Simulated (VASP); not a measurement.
# LiFeAs (P4/nmm) in VASP: electric field gradients with LDA

Aim: the electric field gradients of LiFeAs with LDA.

Everything below comes from runs of VASP 6.6.1. Logs are shortened: lines on timing, memory, paths and dates and some standing lists are left out, and cuts for length are marked.

### Step 1. The cell of the first run

The structure is tetragonal, space group P4/nmm (No. 129). The conventional cell has a = 3.692 Å, b = 3.692 Å, c = 5.960 Å, α = 90.00°, β = 90.00°, γ = 90.00°. Within 3.5 Å of Li (site symmetry 4mm) lie 6 As at 2.62 to 3.33 Å and 4 Fe at 2.71 Å and 4 Li at 3.28 Å. Within 3.0 Å of Fe (site symmetry -4m2) lie 4 As at 2.28 Å and 4 Fe at 2.61 Å and 4 Li at 2.71 Å. Within 3.0 Å of As (site symmetry 4mm) lie 4 Fe at 2.28 Å and 5 Li at 2.62 to 2.69 Å.

### Step 2. Electric field gradients, LDA

Contents of INCAR:

```
SYSTEM = LiFeAs
PREC = Accurate
ENCUT = 520
EDIFF = 1E-8
ISMEAR = 0
SIGMA = 0.05
LREAL = .False.
LASPH = .True.
NELM = 60
ALGO = Fast
ISIF = 2
LWAVE = .False.
LCHARG = .False.
LEFG = .True.
NBANDS = 25
```

Contents of KPOINTS:

```
regular mesh
0
Gamma
  12 12 8
  0 0 0
```

Contents of POSCAR:

```
LiFeAs
1.0
    3.6915071002      0.0000000000      0.0000000000
    0.0000000000      3.6915071002      0.0000000000
    0.0000000000      0.0000000000      5.9597341956
Li Fe As
2 2 2
Direct
    0.5000000000      0.0000000000      0.6662265852
    0.0000000000      0.5000000000      0.3337734148
    0.0000000000      0.0000000000      0.0000000000
    0.5000000000      0.5000000000      0.0000000000
    0.5000000000      0.0000000000      0.2257855246
    0.0000000000      0.5000000000      0.7742144754
```

Potentials or basis: VASP PAW LDA potentials, release 64 (Li_sv, Fe, As).

The run is started by

```console
$ cat potpaw_LDA.64/Li_sv/POTCAR potpaw_LDA.64/Fe/POTCAR potpaw_LDA.64/As/POTCAR > POTCAR
$ mpirun -np 1 vasp_std > vasp.out
```

OUTCAR:

```text
SYSTEM = LiFeAs
   PREC = Accurate
   ENCUT = 520
   EDIFF = 1E-8
   ISMEAR = 0
   LREAL = .False.
   LASPH = .True.
   NELM = 60
   ISIF = 2

 ion  position               nearest neighbor table
   1  0.500  0.000  0.666-   5 2.62   6 2.69   6 2.69   6 2.69   6 2.69   3 2.71   3 2.71   4 2.71
                             4 2.71
   2  0.000  0.500  0.334-   6 2.62   5 2.69   5 2.69   5 2.69   5 2.69   3 2.71   4 2.71   4 2.71
                             3 2.71
   3  0.000  0.000  0.000-   5 2.28   6 2.28   6 2.28   5 2.28   4 2.61   4 2.61   4 2.61   4 2.61
                             1 2.71   2 2.71   2 2.71   1 2.71
   4  0.500  0.500  0.000-   5 2.28   6 2.28   5 2.28   6 2.28   3 2.61   3 2.61   3 2.61   3 2.61
                             2 2.71   1 2.71   2 2.71   1 2.71
   5  0.500  0.000  0.226-   3 2.28   4 2.28   4 2.28   3 2.28   1 2.62   2 2.69   2 2.69   2 2.69
                             2 2.69
   6  0.000  0.500  0.774-   3 2.28   4 2.28   3 2.28   4 2.28   2 2.62   1 2.69   1 2.69   1 2.69
                             1 2.69

  LATTYP: Found a simple tetragonal cell.
 ALAT       =     3.6915071002
 C/A-ratio  =     1.6144447332

  Lattice vectors:

 A1 = (   3.6915071002,   0.0000000000,   0.0000000000)
 A2 = (   0.0000000000,   3.6915071002,   0.0000000000)
 A3 = (   0.0000000000,   0.0000000000,   5.9597341956)

Analysis of symmetry for initial positions (statically):
=====================================================================
 Subroutine PRICEL returns:
 Original cell was already a primitive cell.

 Routine SETGRP: Setting up the symmetry group for a
 simple tetragonal supercell.

 Subroutine GETGRP returns: Found 16 space group operations
 (whereof  8 operations were pure point group operations)
 out of a pool of 16 trial point group operations.

The static configuration has the point symmetry D_2d.
 The point group associated with its full space group is D_4h.

Analysis of symmetry for dynamics (positions and initial velocities):
=====================================================================
 Subroutine PRICEL returns:
 Original cell was already a primitive cell.

 Routine SETGRP: Setting up the symmetry group for a
 simple tetragonal supercell.

 Subroutine GETGRP returns: Found 16 space group operations
 (whereof  8 operations were pure point group operations)
 out of a pool of 16 trial point group operations.

The dynamic configuration has the point symmetry D_2d.
 The point group associated with its full space group is D_4h.

 Subroutine INISYM returns: Found 16 space group operations
 (whereof  8 operations are pure point group operations),
 and found     1 'primitive' translations

----------------------------------------------------------------------------------------

                                     Primitive cell

  volume of cell :      81.2146

  direct lattice vectors                    reciprocal lattice vectors
     3.691507100  0.000000000  0.000000000     0.270892070  0.000000000  0.000000000
     0.000000000  3.691507100  0.000000000     0.000000000  0.270892070  0.000000000
     0.000000000  0.000000000  5.959734196     0.000000000  0.000000000  0.167792718

  length of vectors
     3.691507100  3.691507100  5.959734196     0.270892070  0.270892070  0.167792718

  position of ions in fractional coordinates (direct lattice)
     0.500000000  0.000000000  0.666226585
     0.000000000  0.500000000  0.333773415
     0.000000000  0.000000000  0.000000000
     0.500000000  0.500000000  0.000000000
     0.500000000  0.000000000  0.225785525
     0.000000000  0.500000000  0.774214475

  ion indices of the primitive-cell ions
   primitive index   ion index
                 1           1
                 2           2
                 3           3
                 4           4
                 5           5
                 6           6

----------------------------------------------------------------------------------------

 KPOINTS: regular mesh

Automatic generation of k-mesh.
 Grid dimensions read from file:
 generate k-points for:   12   12    8

 Generating k-lattice:

  Cartesian coordinates                     Fractional coordinates (reciprocal lattice)
     0.022574339  0.000000000  0.000000000     0.083333333  0.000000000  0.000000000
     0.000000000  0.022574339  0.000000000     0.000000000  0.083333333  0.000000000
     0.000000000  0.000000000  0.020974090     0.000000000  0.000000000  0.125000000

  Length of vectors
     0.022574339  0.022574339  0.020974090

  Shift w.r.t. Gamma in fractional coordinates (k-lattice)
     0.000000000  0.000000000  0.000000000

 Subroutine IBZKPT returns following result:
 ===========================================

 Found    140 irreducible k-points:

 Following reciprocal coordinates:
            Coordinates               Weight
  0.000000  0.000000  0.000000      1.000000
  0.083333  0.000000  0.000000      4.000000
  0.166667  0.000000  0.000000      4.000000
  0.250000  0.000000  0.000000      4.000000
  0.333333  0.000000  0.000000      4.000000
  0.416667  0.000000  0.000000      4.000000
[... 16 lines left out ...]
  0.333333  0.333333  0.000000      4.000000
  0.416667  0.333333  0.000000      8.000000
 [... further k-points ...]
   k-points           NKPTS =    140   k-points in BZ     NKDIM =    140   number of bands    NBANDS=     25
   number of dos      NEDOS =    301   number of ions     NIONS =      6
   total plane-waves  NPLWV =  37632
   dimension x,y,z NGX =    28 NGY =   28 NGZ =   48
   dimension x,y,z NGXF=    56 NGYF=   56 NGZF=   96
   ions per type =               2   2   2
   NGX,Y,Z   is equivalent  to a cutoff of  12.61, 12.61, 13.39 a.u.
   NGXF,Y,Z  is equivalent  to a cutoff of  25.22, 25.22, 26.78 a.u.
 SYSTEM =  LiFeAs
   PREC   = accura    normal or accurate (medium, high low for compatibility)
   ISTART =      0    job   : 0-new  1-cont  2-samecut
   ICHARG =      2    charge: 1-file 2-atom 10-const
   ISPIN  =      1    spin polarized calculation?
   LNONCOLLINEAR =      F non collinear calculations
   LSORBIT =      F    spin-orbit coupling
   LASPH  =      T    aspherical Exc in radial PAW
   ENCUT  =  520.0 eV  38.22 Ry    6.18 a.u.   6.86  6.86 11.08*2*pi/ulx,y,z
   NELM   =     60;   NELMIN=  2; NELMDL= -5     # of ELM steps
   EDIFF  = 0.1E-07   stopping-criterion for ELM
   LREAL  =      F    real-space projection
   EDIFFG = 0.1E-06   stopping-criterion for IOM
   NSW    =      0    number of steps for IOM
   IBRION =     -1    ionic relax: 0-MD 1-quasi-New 2-CG
   NFREE  =      0    steps in history (QN), initial steepest desc. (CG)
   ISIF   =      2    stress and relaxation
   ISYM   =      2    0-nonsym 1-usesym 2-fastsym
   POTIM  = 0.5000    time-step for ionic-motion
   TEBEG  =    0.0;   TEEND  =   0.0 temperature during run
   PSTRESS=    0.0 pullay stress
   NELECT =      32.0000    total number of electrons
   NUPDOWN=      -1.0000    fix difference up-down
   EMIN   =  10.00;   EMAX   =-10.00  energy-range for DOS
   EFERMI =   0.00;   METHOD = LEGACY
   ISMEAR =     0;   SIGMA  =   0.05  broadening in eV -4-tet -1-fermi 0-gaus
   EFERMI_NEDOS =   21; number of points for ismear=-14 and -15
   IALGO  =     68    algorithm
   IMIX   =      4    mixing-type and parameters
     AMIX     =   0.40;   BMIX     =  1.00
     AMIX_MAG =   1.60;   BMIX_MAG =  1.00
  volume/ion in A,a.u.               =      13.54        91.34
  Fermi-wavevector in a.u.,A,eV,Ry     =   1.200181  2.268013 19.598298  1.440434
  Thomas-Fermi vector in A             =   2.336024
   LORBIT       =      0    0 simple, 1 ext, 2 COOP (PROOUT), +10 PAW based schemes
   GGA     = CA    functional components
   LHFCALC =     F    Hartree Fock is set to
   AEXX    =    0.0000 exact exchange contribution
   IVDW    =     0    specifies the selected vdW correction
   LEPSILON=     F    determine dielectric tensor
   LRPA    =     F    only Hartree local field effects (RPA)
 non-spin polarized calculation
 RMM-DIIS sequential band-by-band and
 Gauss-broadening in eV      SIGMA  =   0.05
  energy-cutoff  :      520.00
  volume of cell :       81.21
 maximum number of plane-waves:      2236
 NGX is ok and might be reduce to    28
   NGX = 13   NGY = 13   NGZ = 23

 number of electron      32.0000007 magnetization

 Free energy of the ion-electron system (eV)
  ---------------------------------------------------
  ext. energy  EPLUGINS =         0.00000000
  ---------------------------------------------------
  free energy    TOTEN  =       -36.72532777 eV

  energy without entropy =      -36.72069750  energy(sigma->0) =      -36.72301264

 E-fermi :   5.2850     XC(G=0): -10.8783

 val. band max:        5.2798319966   @ k =   0.0833   0.0833   0.0000
 cond. band min:       5.2881261943   @ k =   0.0833   0.0833   0.1250
 fundamental gap:      0.0082941977
 Fermi energy:         5.2849818770

 k-point     1 :       0.0000    0.0000    0.0000
  band No.  band energies     occupation
      1     -39.7476      2.00000
      2     -39.7403      2.00000
      3      -7.5680      2.00000
      4      -5.9012      2.00000
      5      -0.5162      2.00000
      6       0.9690      2.00000
[... 17 lines left out ...]
     24      11.4541      0.00000
     25      11.5111      0.00000

 k-point     2 :       0.0833    0.0000    0.0000
  band No.  band energies     occupation
      1     -39.7474      2.00000
      2     -39.7404      2.00000
      3      -7.5163      2.00000
      4      -5.8905      2.00000
      5      -0.4540      2.00000
      6       0.9968      2.00000
[... 17 lines left out ...]
     24      11.6273      0.00000
     25      11.6976      0.00000
[... 586 lines left out ...]
     24      11.3868      0.00000
     25      14.2585      0.00000

 k-point    24 :       0.4167    0.3333    0.0000
  band No.  band energies     occupation
      1     -39.7429      2.00000
      2     -39.7420      2.00000
      3      -5.9198      2.00000
      4      -5.6144      2.00000
      5      -0.2208      2.00000
      6      -0.1827      2.00000
[... 17 lines left out ...]
     24      10.8506      0.00000
     25      14.9249      0.00000

 [... further k-points ...]

------------------------ aborting loop because EDIFF is reached ----------------------------------------

  FORCE on cell =-STRESS in cart. coord.  units (eV):
  Direction    XX          YY          ZZ          XY          YZ          ZX
  --------------------------------------------------------------------------------------
  -------------------------------------------------------------------------------------
  Total        0.2853412      0.2853412      0.1987353      0.0000000     -0.0000000      0.0000000
  in kB        5.6291232      5.6291232      3.9205888      0.0000000     -0.0000000      0.0000000
  external PRESSURE =       5.0596118 kB  Pullay stress =       0.0000000 kB

 VOLUME and BASIS-vectors are now :
 -----------------------------------------------------------------------------
  energy-cutoff  :      520.00
  volume of cell :       81.21
      direct lattice vectors                 reciprocal lattice vectors
     3.691507100  0.000000000  0.000000000     0.270892070  0.000000000  0.000000000
     0.000000000  3.691507100  0.000000000     0.000000000  0.270892070  0.000000000
     0.000000000  0.000000000  5.959734196     0.000000000  0.000000000  0.167792718

 POSITION                                       TOTAL-FORCE (eV/Angst)
 -----------------------------------------------------------------------------------
      1.84575      0.00000      3.97053         0.000000     -0.000000     -0.001041
      0.00000      1.84575      1.98920         0.000000     -0.000000      0.001041
      0.00000      0.00000      0.00000         0.000000     -0.000000      0.000000
      1.84575      1.84575      0.00000         0.000000      0.000000      0.000000
      1.84575      0.00000      1.34562         0.000000      0.000000      0.053741
      0.00000      1.84575      4.61411         0.000000     -0.000000     -0.053741
 -----------------------------------------------------------------------------------
    total drift:                                0.000000      0.000000     -0.000000

  FREE ENERGIE OF THE ION-ELECTRON SYSTEM (eV)
  ---------------------------------------------------
  free  energy   TOTEN  =       -36.7253277698 eV

  energy  without entropy=      -36.7206975048  energy(sigma->0) =      -36.72301264

 Electric field gradients (V/A^2)
---------------------------------------------------------------------
 ion       V_xx      V_yy      V_zz      V_xy      V_xz      V_yz
---------------------------------------------------------------------
   1       0.455     0.455    -0.911     0.000    -0.000     0.000
   2       0.455     0.455    -0.911     0.000     0.000    -0.000
   3      -3.080    -3.080     6.160     0.000     0.000    -0.000
   4      -3.080    -3.080     6.160    -0.000     0.000    -0.000
   5      16.587    16.587   -33.173    -0.000    -0.000    -0.000
   6      16.587    16.587   -33.173    -0.000     0.000    -0.000
---------------------------------------------------------------------

 Electric field gradients after diagonalization (V/A^2)
 (convention: |V_zz| > |V_xx| > |V_yy|)
----------------------------------------------------------------------
 ion       V_xx      V_yy      V_zz     asymmetry (V_yy - V_xx)/ V_zz
----------------------------------------------------------------------
   1       0.455     0.455    -0.911       0.000
   2       0.455     0.455    -0.911       0.000
   3      -3.080    -3.080     6.160       0.000
   4      -3.080    -3.080     6.160       0.000
   5      16.587    16.587   -33.173       0.000
   6      16.587    16.587   -33.173       0.000
----------------------------------------------------------------------

           NMR quadrupolar parameters

 Cq : quadrupolar parameter    Cq=e*Q*V_zz/h
 eta: asymmetry parameters     (V_yy - V_xx)/ V_zz
 Q  : nuclear electric quadrupole moment in mb (millibarn)
----------------------------------------------------------------------
 ion       Cq(MHz)       eta       Q (mb)
----------------------------------------------------------------------
   1      -0.002       0.000       1.000
   2      -0.002       0.000       1.000
   3       0.015       0.000       1.000
   4       0.015       0.000       1.000
   5      -0.080       0.000       1.000
   6      -0.080       0.000       1.000
----------------------------------------------------------------------
```

It took 12 min on 1 thread of Intel Xeon Platinum 8259CL at 2.50GHz (Skylake/Cascade Lake), shared host; peak memory 0.37 GiB.

What came out:

```
Free energy                             : -36.7253 eV
Largest force                           : 0.054 eV/Å
Band gap on the k mesh                  : zero (bands 16 and 17 overlap by 0.42 eV)
Largest electric field gradient by atom : Li -0.9; Fe +6.2; As -33.2 V/Å²
```

Forces on the atoms (eV/Å):
```
Li   0.000  0.000 -0.001
Li   0.000  0.000  0.001
Fe   0.000  0.000  0.000
Fe   0.000  0.000  0.000
As   0.000  0.000  0.054
As   0.000  0.000 -0.054
```

Levels at points of the mesh, in eV from the Fermi level:
| k point | band 12 | band 13 | band 14 | band 15 | band 16 | band 17 | band 18 | band 19 | band 20 | band 21 |
| --- | --- | --- | --- | --- | --- | --- | --- | --- | --- | --- |
| (0.00, 0.00, 0.00) | -0.94 | -0.75 | 0.06 | 0.06 | 0.24 | 1.01 | 1.91 | 3.44 | 3.44 | 3.84 |
| (0.50, 0.00, 0.00) | -1.37 | -1.00 | -1.00 | -0.68 | -0.68 | 0.76 | 0.76 | 2.32 | 2.32 | 5.04 |
| (0.50, 0.50, 0.00) | -2.19 | -2.02 | -2.02 | -0.57 | -0.57 | -0.16 | -0.16 | 1.02 | 1.02 | 3.87 |
| (0.00, 0.00, 0.50) | -0.75 | -0.68 | 0.02 | 0.21 | 0.21 | 0.24 | 1.01 | 2.41 | 2.41 | 4.75 |
| (0.50, 0.00, 0.50) | -1.38 | -1.22 | -1.22 | -0.81 | -0.81 | 1.80 | 1.80 | 2.56 | 2.56 | 3.66 |
| (0.50, 0.50, 0.50) | -2.13 | -1.80 | -1.80 | -0.79 | -0.79 | -0.16 | -0.16 | 1.43 | 1.43 | 5.61 |

Electric field gradients, principal values (V/Å²):
| atom | least | middle | greatest (by size) |
| --- | --- | --- | --- |
| 1 Li | 0.455 | 0.455 | -0.911 |
| 2 Li | 0.455 | 0.455 | -0.911 |
| 3 Fe | -3.080 | -3.080 | 6.160 |
| 4 Fe | -3.080 | -3.080 | 6.160 |
| 5 As | 16.587 | 16.587 | -33.173 |
| 6 As | 16.587 | 16.587 | -33.173 |

Caveat: the cutoff is under 1.25 times the usual one of these potentials, so pressure, stress and relaxed cells hold a basis-set (Pulay) error; without QUAD_EFG the Cq values of the log hold for a quadrupole moment of 1 mb, not for the nuclei; the run has no spin polarisation. Spin polarisation is off, so any magnetic state and its effect on volume and gap are missing.
